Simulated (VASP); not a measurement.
AlP: relaxation of cell and atoms with PBEsol

The system is AlP.

```
P Al
1.0
     0.00000    2.72550    2.72550
     2.72550    0.00000    2.72550
     2.72550    2.72550    0.00000
P Al
1 1
Direct
  0.75000 0.75000 0.75000
  0.00000 0.00000 0.00000
```

| Quantity | Value |
| --- | --- |
| Program | VASP 6.6.1 |
| Task | relaxation of cell and atoms |
| Functional | PBEsol |
| Potentials or basis | VASP PAW PBE potentials, release 64 (P, Al) |
| Cutoff | 500 eV |
| k mesh | 8 × 8 × 8 |
| Occupations | fermi-dirac, width 0.05 eV |
| Spin | no spin polarisation |
| Target pressure | 20 GPa |
| Dipole correction | no |
| Further INCAR settings | ALGO = Normal; EDIFF = 1e-07; IBRION = 2; EDIFFG = -0.01; NSW = 80; ISIF = 3 |

The relaxed volume is 17.36 Å³/atom and the relaxed cell is a = 3.662 Å, b = 3.662 Å, c = 3.662 Å, α = 60.00°, β = 60.00°, γ = 60.00°. The space group after relaxing (to 0.05 Å) is F-43m (No. 216), the energy change on relaxing (the enthalpy is what falls) is +168.3 meV/atom and the ionic steps are 7. The pressure after relaxing is 20.0 GPa. The band gap on the k mesh is 1.08 eV, indirect (least direct gap 3.55 eV).

The path:
| step | energy change (eV) | largest force (eV/Å) | pressure (GPa) | volume (Å³) |
| --- | --- | --- | --- | --- |
| 1 | 0.0000 | 0.0000 | 0.99 | 40.49 |
| 2 | 2.0824 | 0.0000 | 70.42 | 27.98 |
| 3 | 0.2995 | 0.0000 | 18.60 | 35.03 |
| 4 | 0.3299 | 0.0000 | 19.75 | 34.78 |
| 5 | 0.3434 | 0.0000 | 20.26 | 34.67 |
| 6 | 0.3280 | 0.0000 | 19.68 | 34.80 |
| 7 | 0.3367 | 0.0000 | 20.00 | 34.73 |

Final structure:
```cif
data_structure
_symmetry_space_group_name_H-M 'P 1'
_symmetry_Int_Tables_number 1
_cell_length_a 3.6620
_cell_length_b 3.6620
_cell_length_c 3.6620
_cell_angle_alpha 60.000
_cell_angle_beta 60.000
_cell_angle_gamma 60.000
_cell_volume 34.73
loop_
_atom_site_label
_atom_site_type_symbol
_atom_site_fract_x
_atom_site_fract_y
_atom_site_fract_z
_atom_site_occupancy
P1 P 0.75000 0.75000 0.75000 1
Al1 Al 0.00000 0.00000 0.00000 1
```

Levels at points of the mesh, in eV from the valence-band top:
| k point | band 2 | band 3 | band 4 | band 5 | band 6 | band 7 |
| --- | --- | --- | --- | --- | --- | --- |
| (0.00, 0.00, 0.00) | 0.00 | 0.00 | 0.00 | 4.58 | 4.72 | 4.72 |
| (0.50, 0.00, 0.00) | -6.36 | -0.86 | -0.86 | 3.33 | 4.75 | 4.75 |
| (0.50, 0.50, 0.00) | -5.93 | -2.47 | -2.47 | 1.08 | 2.27 | 12.29 |

Run time: 25 s on 1 thread of AMD EPYC 9R45 (Zen 5) (shared host), peak memory 0.12 GiB.

Caveat: the cell is relaxed towards a set pressure, so the enthalpy falls and the energy may rise; the PAW data sets were made with another functional, which shifts forces and pressure a little. Expect the measured gap to be larger: semilocal functionals such as PBEsol lack the derivative discontinuity.
